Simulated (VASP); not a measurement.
# Al3GaN4 (P-43m) in VASP: single point with r2SCAN

Aim: the single point of Al3GaN4 with r2SCAN.

Program: VASP 6.6.1. These are calculated values, not measurements. Logs are shortened: lines on timing, memory, paths and dates and some standing lists are left out, and cuts for length are marked.

## Step 1: The cell of the first run

The structure is cubic, space group P-43m (No. 215). Conventional cell: a = 4.401 Å, b = 4.401 Å, c = 4.401 Å, α = 90.00°, β = 90.00°, γ = 90.00°. Al (site symmetry -42m) has 4 N at 1.89 Å within 2.5 Å. Within 2.6 Å of Ga (site symmetry -43m) lie 4 N at 1.95 Å. Within 2.5 Å of N (site symmetry 3m) lie 3 Al at 1.89 Å and 1 Ga at 1.95 Å.

## Step 2: Single point, r2SCAN

Contents of POSCAR:

```
Al3GaN4
1.0
    4.4012397301      0.0000000000      0.0000000000
    0.0000000000      4.4012397301      0.0000000000
    0.0000000000      0.0000000000      4.4012397301
Al Ga N
3 1 4
Direct
    0.5000000000      0.5000000000      0.0000000000
    0.5000000000      0.0000000000      0.5000000000
    0.0000000000      0.5000000000      0.5000000000
    0.0000000000      0.0000000000      0.0000000000
    0.7444600747      0.7444600747      0.2555399253
    0.7444600747      0.2555399253      0.7444600747
    0.2555399253      0.7444600747      0.7444600747
    0.2555399253      0.2555399253      0.2555399253
```

Contents of INCAR.step1:

```
ALGO     = Normal         # electronic algorithm
EDIFF    = 1E-5           # SCF threshold, eV
ENCUT    = 1460           # plane-wave cutoff, eV
GGA      = PE             # functional
GGA_COMPAT= F            
ISMEAR   = 0              # smearing method
LASPH    = T              # aspherical terms in the spheres
LCHARG   = F              # write CHGCAR
LREAL    = F              # projectors in reciprocal space
LWAVE    = T              # write WAVECAR
NBANDS   = 31             # bands
NELM     = 120            # most SCF steps
PREC     = Accurate       # precision mode
SIGMA    = 0.01           # smearing width, eV
```

Contents of INCAR.step2:

```
ALGO     = Normal         # electronic algorithm
EDIFF    = 1E-6           # SCF threshold, eV
ENCUT    = 1460           # plane-wave cutoff, eV
GGA_COMPAT= F            
ISIF     = 2              # what is computed and relaxed
ISMEAR   = 0              # smearing method
ISTART   = 1            
LASPH    = T              # aspherical terms in the spheres
LCHARG   = F              # write CHGCAR
LMIXTAU  = T            
LREAL    = F              # projectors in reciprocal space
LWAVE    = F              # write WAVECAR
METAGGA  = R2SCAN         # meta-GGA
NBANDS   = 31             # bands
NELM     = 120            # most SCF steps
PREC     = Accurate       # precision mode
SIGMA    = 0.01           # smearing width, eV
```

Contents of KPOINTS:

```
k-points
0
Gamma
  6 6 6
```

Potentials or basis: VASP PAW PBE potentials, release 64 (Al, Ga_d, N_h).

Started as:

```
cat potpaw_PBE.64/Al/POTCAR potpaw_PBE.64/Ga_d/POTCAR potpaw_PBE.64/N_h/POTCAR > POTCAR
cp INCAR.step1 INCAR
mpirun -np 1 vasp_std > vasp.out
cp INCAR.step2 INCAR
mpirun -np 1 vasp_std > vasp.out
```

OUTCAR:

```text
EDIFF = 1E-6
   ENCUT = 1460
   ISIF = 2
   ISMEAR = 0
   ISTART = 1
   LASPH = T
   LREAL = F
   METAGGA = R2SCAN
   NELM = 120
   PREC = Accurate

 ion  position               nearest neighbor table
   1  0.500  0.500  0.000-   5 1.89   6 1.89   7 1.89   8 1.89   3 3.11   4 3.11   2 3.11   2 3.11
                             3 3.11   2 3.11   4 3.11   2 3.11   3 3.11   4 3.11   3 3.11   4 3.11
   2  0.500  0.000  0.500-   5 1.89   6 1.89   7 1.89   8 1.89   3 3.11   4 3.11   1 3.11   1 3.11
                             4 3.11   1 3.11   3 3.11   1 3.11   3 3.11   4 3.11   4 3.11   3 3.11
   3  0.000  0.500  0.500-   5 1.89   6 1.89   7 1.89   8 1.89   2 3.11   4 3.11   1 3.11   1 3.11
                             4 3.11   2 3.11   4 3.11   4 3.11   1 3.11   2 3.11   1 3.11   2 3.11
   4  0.000  0.000  0.000-   5 1.95   6 1.95   7 1.95   8 1.95   2 3.11   3 3.11   1 3.11   2 3.11
                             3 3.11   1 3.11   3 3.11   3 3.11   1 3.11   2 3.11   2 3.11   1 3.11
   5  0.744  0.744  0.256-   1 1.89   2 1.89   3 1.89   4 1.95
   6  0.744  0.256  0.744-   1 1.89   2 1.89   3 1.89   4 1.95
   7  0.256  0.744  0.744-   1 1.89   2 1.89   3 1.89   4 1.95
   8  0.256  0.256  0.256-   1 1.89   2 1.89   3 1.89   4 1.95

  LATTYP: Found a simple cubic cell.
 ALAT       =     4.4012397301

  Lattice vectors:

 A1 = (   4.4012397301,   0.0000000000,   0.0000000000)
 A2 = (   0.0000000000,   4.4012397301,   0.0000000000)
 A3 = (   0.0000000000,   0.0000000000,   4.4012397301)

Analysis of symmetry for initial positions (statically):
=====================================================================
 Subroutine PRICEL returns:
 Original cell was already a primitive cell.

 Routine SETGRP: Setting up the symmetry group for a
 simple cubic supercell.

 Subroutine GETGRP returns: Found 24 space group operations
 (whereof 24 operations were pure point group operations)
 out of a pool of 48 trial point group operations.

The static configuration has the point symmetry T_d .

Analysis of symmetry for dynamics (positions and initial velocities):
=====================================================================
 Subroutine PRICEL returns:
 Original cell was already a primitive cell.

 Routine SETGRP: Setting up the symmetry group for a
 simple cubic supercell.

 Subroutine GETGRP returns: Found 24 space group operations
 (whereof 24 operations were pure point group operations)
 out of a pool of 48 trial point group operations.

The dynamic configuration has the point symmetry T_d .

 Subroutine INISYM returns: Found 24 space group operations
 (whereof 24 operations are pure point group operations),
 and found     1 'primitive' translations

----------------------------------------------------------------------------------------

                                     Primitive cell

  volume of cell :      85.2560

  direct lattice vectors                    reciprocal lattice vectors
     4.401239730  0.000000000  0.000000000     0.227208710  0.000000000  0.000000000
     0.000000000  4.401239730  0.000000000     0.000000000  0.227208710  0.000000000
     0.000000000  0.000000000  4.401239730     0.000000000  0.000000000  0.227208710

  length of vectors
     4.401239730  4.401239730  4.401239730     0.227208710  0.227208710  0.227208710

  position of ions in fractional coordinates (direct lattice)
     0.500000000  0.500000000  0.000000000
     0.500000000  0.000000000  0.500000000
     0.000000000  0.500000000  0.500000000
     0.000000000  0.000000000  0.000000000
     0.744460075  0.744460075  0.255539925
     0.744460075  0.255539925  0.744460075
     0.255539925  0.744460075  0.744460075
     0.255539925  0.255539925  0.255539925

  ion indices of the primitive-cell ions
   primitive index   ion index
                 1           1
                 2           2
                 3           3
                 4           4
                 5           5
                 6           6
                 7           7
                 8           8

----------------------------------------------------------------------------------------

 KPOINTS: k-points

Automatic generation of k-mesh.
 Grid dimensions read from file:
 generate k-points for:    6    6    6

 Generating k-lattice:

  Cartesian coordinates                     Fractional coordinates (reciprocal lattice)
     0.037868118  0.000000000  0.000000000     0.166666667  0.000000000  0.000000000
     0.000000000  0.037868118  0.000000000     0.000000000  0.166666667  0.000000000
     0.000000000  0.000000000  0.037868118     0.000000000  0.000000000  0.166666667

  Length of vectors
     0.037868118  0.037868118  0.037868118

  Shift w.r.t. Gamma in fractional coordinates (k-lattice)
     0.000000000  0.000000000  0.000000000

 Subroutine IBZKPT returns following result:
 ===========================================

 Found     20 irreducible k-points:

 Following reciprocal coordinates:
            Coordinates               Weight
  0.000000  0.000000  0.000000      1.000000
  0.166667  0.000000  0.000000      6.000000
  0.333333  0.000000  0.000000      6.000000
  0.500000  0.000000  0.000000      3.000000
  0.166667  0.166667  0.000000     12.000000
  0.333333  0.166667  0.000000     24.000000
[... 12 lines left out ...]
  0.500000  0.500000  0.333333      6.000000
  0.500000  0.500000  0.500000      1.000000
   k-points           NKPTS =     20   k-points in BZ     NKDIM =     20   number of bands    NBANDS=     31
   number of dos      NEDOS =    301   number of ions     NIONS =      8
   total plane-waves  NPLWV = 175616
   dimension x,y,z NGX =    56 NGY =   56 NGZ =   56
   dimension x,y,z NGXF=   112 NGYF=  112 NGZF=  112
   ions per type =               3   1   4
   NGX,Y,Z   is equivalent  to a cutoff of  21.15, 21.15, 21.15 a.u.
   NGXF,Y,Z  is equivalent  to a cutoff of  42.31, 42.31, 42.31 a.u.
 SYSTEM =  unknown system
   PREC   = accura    normal or accurate (medium, high low for compatibility)
   ISTART =      1    job   : 0-new  1-cont  2-samecut
   ICHARG =      0    charge: 1-file 2-atom 10-const
   ISPIN  =      1    spin polarized calculation?
   LNONCOLLINEAR =      F non collinear calculations
   LSORBIT =      F    spin-orbit coupling
   LASPH  =      T    aspherical Exc in radial PAW
   ENCUT  = 1460.0 eV 107.31 Ry   10.36 a.u.  13.71 13.71 13.71*2*pi/ulx,y,z
   NELM   =    120;   NELMIN=  2; NELMDL=  0     # of ELM steps
   EDIFF  = 0.1E-05   stopping-criterion for ELM
   LREAL  =      F    real-space projection
   EDIFFG = 0.1E-04   stopping-criterion for IOM
   NSW    =      0    number of steps for IOM
   IBRION =     -1    ionic relax: 0-MD 1-quasi-New 2-CG
   NFREE  =      0    steps in history (QN), initial steepest desc. (CG)
   ISIF   =      2    stress and relaxation
   ISYM   =      2    0-nonsym 1-usesym 2-fastsym
   POTIM  = 0.5000    time-step for ionic-motion
   TEBEG  =    0.0;   TEEND  =   0.0 temperature during run
   PSTRESS=    0.0 pullay stress
   NELECT =      42.0000    total number of electrons
   NUPDOWN=      -1.0000    fix difference up-down
   EMIN   =  10.00;   EMAX   =-10.00  energy-range for DOS
   EFERMI =   0.00;   METHOD = LEGACY
   ISMEAR =     0;   SIGMA  =   0.01  broadening in eV -4-tet -1-fermi 0-gaus
   EFERMI_NEDOS =   21; number of points for ismear=-14 and -15
   IALGO  =     38    algorithm
   IMIX   =      4    mixing-type and parameters
     AMIX     =   0.40;   BMIX     =  1.00
     AMIX_MAG =   1.60;   BMIX_MAG =  1.00
  volume/ion in A,a.u.               =      10.66        71.92
  Fermi-wavevector in a.u.,A,eV,Ry     =   1.292953  2.443328 22.745250  1.671729
  Thomas-Fermi vector in A             =   2.424629
   LORBIT       =      0    0 simple, 1 ext, 2 COOP (PROOUT), +10 PAW based schemes
   METAGGA = R2SCAN    functional components
   LHFCALC =     F    Hartree Fock is set to
   AEXX    =    0.0000 exact exchange contribution
   IVDW    =     0    specifies the selected vdW correction
   LEPSILON=     F    determine dielectric tensor
   LRPA    =     F    only Hartree local field effects (RPA)
 non-spin polarized calculation
 Gauss-broadening in eV      SIGMA  =   0.01
  energy-cutoff  :     1460.00
  volume of cell :       85.26
 maximum number of plane-waves:     10827
 NGX is ok and might be reduce to    56

 number of electron      42.0000002 magnetization

 Free energy of the ion-electron system (eV)
  ---------------------------------------------------
  ext. energy  EPLUGINS =         0.00000000
  ---------------------------------------------------
  free energy    TOTEN  =       -79.43847597 eV

  energy without entropy =      -79.43847597  energy(sigma->0) =      -79.43847597

 E-fermi :   5.8992     XC(G=0): -11.7461

 val. band max:        5.8079333150   @ k =   0.0000   0.0000   0.0000
 cond. band min:       9.8111519504   @ k =   0.0000   0.0000   0.0000
 fundamental gap:      4.0032186355
 Fermi energy:         5.8991574009

 k-point     1 :       0.0000    0.0000    0.0000
  band No.  band energies     occupation
      1     -10.1671      2.00000
      2      -8.2537      2.00000
      3      -8.2537      2.00000
      4      -8.2537      2.00000
      5      -7.1508      2.00000
      6      -7.1508      2.00000
[... 23 lines left out ...]
     30      18.6417      0.00000
     31      18.6417      0.00000

 k-point     2 :       0.1667    0.0000    0.0000
  band No.  band energies     occupation
      1     -10.0398      2.00000
      2      -8.3440      2.00000
      3      -8.2589      2.00000
      4      -8.2589      2.00000
      5      -7.1494      2.00000
      6      -7.1463      2.00000
[... 23 lines left out ...]
     30      18.8460      0.00000
     31      18.8460      0.00000

 k-point     3 :       0.3333    0.0000    0.0000
  band No.  band energies     occupation
      1      -9.6820      2.00000
      2      -8.6498      2.00000
      3      -8.2692      2.00000
      4      -8.2692      2.00000
      5      -7.1465      2.00000
      6      -7.1340      2.00000
[... 567 lines left out ...]
     30      17.5549      0.00000
     31      17.6676      0.00000

 k-point    20 :       0.5000    0.5000    0.5000
  band No.  band energies     occupation
      1      -8.6760      2.00000
      2      -8.6760      2.00000
      3      -8.6760      2.00000
      4      -8.2678      2.00000
      5      -7.1136      2.00000
      6      -7.1136      2.00000
[... 23 lines left out ...]
     30      17.3355      0.00000
     31      17.3382      0.00000

------------------------ aborting loop because EDIFF is reached ----------------------------------------

  FORCE on cell =-STRESS in cart. coord.  units (eV):
  Direction    XX          YY          ZZ          XY          YZ          ZX
  --------------------------------------------------------------------------------------
  -------------------------------------------------------------------------------------
  Total       -0.0733867     -0.0733867     -0.0733867      0.0000000      0.0000000     -0.0000000
  in kB       -1.3791219     -1.3791219     -1.3791219      0.0000000      0.0000000     -0.0000000
  external PRESSURE =      -1.3791219 kB  Pullay stress =       0.0000000 kB

 VOLUME and BASIS-vectors are now :
 -----------------------------------------------------------------------------
  energy-cutoff  :     1460.00
  volume of cell :       85.26
      direct lattice vectors                 reciprocal lattice vectors
     4.401239730  0.000000000  0.000000000     0.227208710  0.000000000  0.000000000
     0.000000000  4.401239730  0.000000000     0.000000000  0.227208710  0.000000000
     0.000000000  0.000000000  4.401239730     0.000000000  0.000000000  0.227208710

 POSITION                                       TOTAL-FORCE (eV/Angst)
 -----------------------------------------------------------------------------------
      2.20062      2.20062      0.00000         0.000000     -0.000000     -0.000000
      2.20062      0.00000      2.20062         0.000000     -0.000000      0.000000
      0.00000      2.20062      2.20062         0.000000      0.000000      0.000000
      0.00000      0.00000      0.00000         0.000000      0.000000      0.000000
      3.27655      3.27655      1.12469        -0.044640     -0.044640      0.044640
      3.27655      1.12469      3.27655        -0.044640      0.044640     -0.044640
      1.12469      3.27655      3.27655         0.044640     -0.044640     -0.044640
      1.12469      1.12469      1.12469         0.044640      0.044640      0.044640
 -----------------------------------------------------------------------------------
    total drift:                                0.000000      0.000000     -0.000000

  FREE ENERGIE OF THE ION-ELECTRON SYSTEM (eV)
  ---------------------------------------------------
  free  energy   TOTEN  =       -79.4384759692 eV

  energy  without entropy=      -79.4384759692  energy(sigma->0) =      -79.43847597
```

Wall time 9.1 min (1 thread of Intel Xeon Platinum 8559C (Emerald Rapids), shared host); peak memory 0.61 GiB.

Results:

- Free energy: -79.4385 eV
- Pressure: -0.1 GPa
- Largest force: 0.077 eV/Å
- Band gap on the k mesh: 4.00 eV

Forces in eV/Å, atoms in the order of the input:
```
Al   0.000  0.000  0.000
Al   0.000  0.000  0.000
Al   0.000  0.000  0.000
Ga   0.000  0.000  0.000
N   -0.045 -0.045  0.045
N   -0.045  0.045 -0.045
N    0.045 -0.045 -0.045
N    0.045  0.045  0.045
```

Levels at points of the mesh, in eV from the valence-band top:
```
           k point  band 17  band 18  band 19  band 20  band 21  band 22  band 23  band 24  band 25  band 26
(0.00, 0.00, 0.00)    -2.03    -2.03     0.00     0.00     0.00     4.00     4.00     4.00     4.10     7.78
(0.50, 0.00, 0.00)    -2.65    -1.26    -1.26    -0.94    -0.94     6.27     6.31     6.78     6.78     9.30
(0.50, 0.50, 0.00)    -2.57    -0.88    -0.58    -0.53    -0.53     8.03     8.30     8.30     8.55     8.83
(0.50, 0.50, 0.50)    -0.63    -0.63    -0.36    -0.36    -0.36     6.19     7.81     7.81     7.81    10.40
```

Caveat: the PAW data sets were made with another functional, which shifts forces and pressure a little.
